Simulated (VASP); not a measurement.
# CoSn (P6/mmm) in VASP: notebook

CoSn is run at these levels: PBE; tasks: single point, relaxation of cell and atoms.

Everything below comes from runs of VASP 6.6.1. Logs are shortened: lines on timing, memory, paths and dates and some standing lists are left out, and cuts for length are marked.

### Step 1. The cell of the first run

Symmetry: P6/mmm, No. 191, hexagonal system. Conventional cell: a = 5.246 Å, b = 5.246 Å, c = 4.188 Å, α = 90.00°, β = 90.00°, γ = 120.00°. Co (site symmetry mmm) has 6 Sn at 2.58 to 2.62 Å and 4 Co at 2.62 Å within 3.4 Å. Sn (site symmetry -6m2) has 6 Co at 2.58 Å and 3 Sn at 3.03 Å within 3.4 Å. Sn (site symmetry 6/mmm) has 6 Co at 2.62 Å within 3.5 Å.

### Step 2. Single point, PBE

INCAR

```
ALGO = Fast ; EDIFF = 1E-7
ENCUT = 520 ; GGA = PE
ISIF = 2 ; ISMEAR = 0
LASPH = T ; LCHARG = F
LREAL = F ; LWAVE = F
NBANDS = 44 ; NELM = 100
PREC = Accurate ; SIGMA = 0.1
```

KPOINTS

```
k-points
0
Gamma
  6 6 4
```

POSCAR

```
CoSn
1.0
    5.2460399276      0.0000000000      0.0000000000
   -2.6230199638      4.5432038466      0.0000000000
    0.0000000000      0.0000000000      4.1875903000
Co Sn
3 3
Direct
    0.0000000000      0.5000000000      0.0000000000
    0.5000000000      0.5000000000      0.0000000000
    0.5000000000      0.0000000000      0.0000000000
    0.6666666700      0.3333333300      0.5000000000
    0.3333333300      0.6666666700      0.5000000000
    0.0000000000      0.0000000000      0.0000000000
```

Potentials or basis: VASP PAW PBE potentials, release 64 (Co, Sn_d).

Launch:

```bash
$ cat potpaw_PBE.64/Co/POTCAR potpaw_PBE.64/Sn_d/POTCAR > POTCAR
$ mpirun -np 1 vasp_std > vasp.out
```

OUTCAR:

```text
EDIFF = 1E-7
   ENCUT = 520
   GGA = PE
   ISIF = 2
   ISMEAR = 0
   LASPH = T
   LREAL = F
   NELM = 100
   PREC = Accurate

 ion  position               nearest neighbor table
   1  0.000  0.500  0.000-   4 2.58   5 2.58   4 2.58   5 2.58   2 2.62   2 2.62   6 2.62   6 2.62
                             3 2.62   3 2.62
   2  0.500  0.500  0.000-   4 2.58   5 2.58   4 2.58   5 2.58   1 2.62   1 2.62   6 2.62   3 2.62
                             3 2.62   6 2.62
   3  0.500  0.000  0.000-   4 2.58   5 2.58   4 2.58   5 2.58   6 2.62   6 2.62   1 2.62   2 2.62
                             2 2.62   1 2.62
   4  0.667  0.333  0.500-   1 2.58   1 2.58   3 2.58   3 2.58   2 2.58   2 2.58   5 3.03   5 3.03
                             5 3.03   6 3.68   6 3.68   6 3.68   6 3.68   6 3.68   6 3.68
   5  0.333  0.667  0.500-   1 2.58   1 2.58   3 2.58   3 2.58   2 2.58   2 2.58   4 3.03   4 3.03
                             4 3.03   6 3.68   6 3.68   6 3.68   6 3.68   6 3.68   6 3.68
   6  0.000  0.000  0.000-   3 2.62   3 2.62   1 2.62   1 2.62   2 2.62   2 2.62   5 3.68   4 3.68
                             5 3.68   4 3.68   4 3.68   5 3.68   5 3.68   4 3.68   5 3.68   5 3.68

  LATTYP: Found a hexagonal cell.
 ALAT       =     5.2460399276
 C/A-ratio  =     0.7982383584

  Lattice vectors:

 A1 = (   5.2460399276,   0.0000000000,   0.0000000000)
 A2 = (  -2.6230199638,   4.5432038466,   0.0000000000)
 A3 = (   0.0000000000,   0.0000000000,   4.1875903000)

Analysis of symmetry for initial positions (statically):
=====================================================================
 Subroutine PRICEL returns:
 Original cell was already a primitive cell.

 Routine SETGRP: Setting up the symmetry group for a
 hexagonal supercell.

 Subroutine GETGRP returns: Found 24 space group operations
 (whereof 24 operations were pure point group operations)
 out of a pool of 24 trial point group operations.

The static configuration has the point symmetry D_6h.

Analysis of symmetry for dynamics (positions and initial velocities):
=====================================================================
 Subroutine PRICEL returns:
 Original cell was already a primitive cell.

 Routine SETGRP: Setting up the symmetry group for a
 hexagonal supercell.

 Subroutine GETGRP returns: Found 24 space group operations
 (whereof 24 operations were pure point group operations)
 out of a pool of 24 trial point group operations.

The dynamic configuration has the point symmetry D_6h.

[... 104 lines left out ...]
   EDIFFG = 0.1E-05   stopping-criterion for IOM
   NSW    =      0    number of steps for IOM
   IBRION =     -1    ionic relax: 0-MD 1-quasi-New 2-CG
   NFREE  =      0    steps in history (QN), initial steepest desc. (CG)
   ISIF   =      2    stress and relaxation
   ISYM   =      2    0-nonsym 1-usesym 2-fastsym
   POTIM  = 0.5000    time-step for ionic-motion
   TEBEG  =    0.0;   TEEND  =   0.0 temperature during run
   PSTRESS=    0.0 pullay stress
   NELECT =      69.0000    total number of electrons
   NUPDOWN=      -1.0000    fix difference up-down
   EMIN   =  10.00;   EMAX   =-10.00  energy-range for DOS
   EFERMI =   0.00;   METHOD = LEGACY
   ISMEAR =     0;   SIGMA  =   0.10  broadening in eV -4-tet -1-fermi 0-gaus
   EFERMI_NEDOS =   21; number of points for ismear=-14 and -15
   IALGO  =     68    algorithm
   IMIX   =      4    mixing-type and parameters
     AMIX     =   0.40;   BMIX     =  1.00
     AMIX_MAG =   1.60;   BMIX_MAG =  1.00
  volume/ion in A,a.u.               =      16.63       112.25
  Fermi-wavevector in a.u.,A,eV,Ry     =   1.447567  2.735504 28.510312  2.095449
  Thomas-Fermi vector in A             =   2.565507
   LORBIT       =      0    0 simple, 1 ext, 2 COOP (PROOUT), +10 PAW based schemes
   GGA     = PE    functional components
   LHFCALC =     F    Hartree Fock is set to
   AEXX    =    0.0000 exact exchange contribution
   IVDW    =     0    specifies the selected vdW correction
   LEPSILON=     F    determine dielectric tensor
   LRPA    =     F    only Hartree local field effects (RPA)
 non-spin polarized calculation
 RMM-DIIS sequential band-by-band and
 Gauss-broadening in eV      SIGMA  =   0.10
  energy-cutoff  :      520.00
  volume of cell :       99.81
 maximum number of plane-waves:      2709
 NGX is ok and might be reduce to    40
   NGX = 19   NGY = 19   NGZ = 15

 number of electron      69.0000006 magnetization

 Free energy of the ion-electron system (eV)
  ---------------------------------------------------
  ext. energy  EPLUGINS =         0.00000000
  ---------------------------------------------------
  free energy    TOTEN  =       -33.20933338 eV

  energy without entropy =      -33.19342995  energy(sigma->0) =      -33.20138167

 E-fermi :  10.2775     XC(G=0): -11.8619

 val. band max:       10.2717467253   @ k =   0.3333   0.1667   0.2500
 cond. band min:      10.3345942271   @ k =   0.1667   0.1667   0.0000
 fundamental gap:      0.0628475019
 Fermi energy:        10.2774768138

 k-point     1 :       0.0000    0.0000    0.0000
  band No.  band energies     occupation
      1     -11.3071      2.00000
      2     -11.2669      2.00000
      3     -11.2669      2.00000
      4     -11.2000      2.00000
      5     -11.2000      2.00000
      6     -11.1618      2.00000
[... 976 lines left out ...]
     43      17.7024      0.00000
     44      19.9789      0.00000

------------------------ aborting loop because EDIFF is reached ----------------------------------------

  FORCE on cell =-STRESS in cart. coord.  units (eV):
  Direction    XX          YY          ZZ          XY          YZ          ZX
  --------------------------------------------------------------------------------------
  -------------------------------------------------------------------------------------
  Total        2.5903458      2.5903458      2.2641889      0.0000000      0.0000000      0.0000000
  in kB       41.5824748     41.5824748     36.3467210      0.0000000      0.0000000      0.0000000
  external PRESSURE =      39.8372235 kB  Pullay stress =       0.0000000 kB

 VOLUME and BASIS-vectors are now :
 -----------------------------------------------------------------------------
  energy-cutoff  :      520.00
  volume of cell :       99.81
      direct lattice vectors                 reciprocal lattice vectors
     5.246039928  0.000000000  0.000000000     0.190619975  0.110054494  0.000000000
    -2.623019964  4.543203847  0.000000000     0.000000000  0.220108988  0.000000000
     0.000000000  0.000000000  4.187590300     0.000000000  0.000000000  0.238800821

 POSITION                                       TOTAL-FORCE (eV/Angst)
 -----------------------------------------------------------------------------------
     -1.31151      2.27160      0.00000        -0.000000     -0.000000      0.000000
      1.31151      2.27160      0.00000        -0.000000     -0.000000      0.000000
      2.62302      0.00000      0.00000        -0.000000     -0.000000      0.000000
      2.62302      1.51440      2.09380        -0.000000      0.000000      0.000000
     -0.00000      3.02880      2.09380         0.000000      0.000000     -0.000000
      0.00000      0.00000      0.00000        -0.000000     -0.000000      0.000000
 -----------------------------------------------------------------------------------
    total drift:                                0.000000     -0.000000     -0.000000

  FREE ENERGIE OF THE ION-ELECTRON SYSTEM (eV)
  ---------------------------------------------------
  free  energy   TOTEN  =       -33.2093333831 eV

  energy  without entropy=      -33.1934299481  energy(sigma->0) =      -33.20138167
```

Wall time 4 min (1 thread of Intel Xeon 8259CL, shared host); peak memory 0.26 GiB.

What came out:

| Item | Value |
| --- | --- |
| Free energy | -33.2093 eV |
| Pressure | 4.0 GPa |
| Band gap on the k mesh | zero (an odd number of electrons rules out a gap without spin polarisation) |

Stress tensor (GPa, compression positive):
```
4.16 0.00 0.00
0.00 4.16 0.00
0.00 0.00 3.63
```

Caveat: the k points lie up to 0.38 Å⁻¹ apart, too coarse for converged energies and pressures of a metal; spin-orbit coupling is left out, which moves the levels of the heavy elements; the run has no spin polarisation. Spin polarisation is off, so any magnetic state and its effect on volume and gap are missing.

(Continued in part 2 of 2.)

The gap in the log of VASP goes by the Fermi energy; the results here count the filled bands.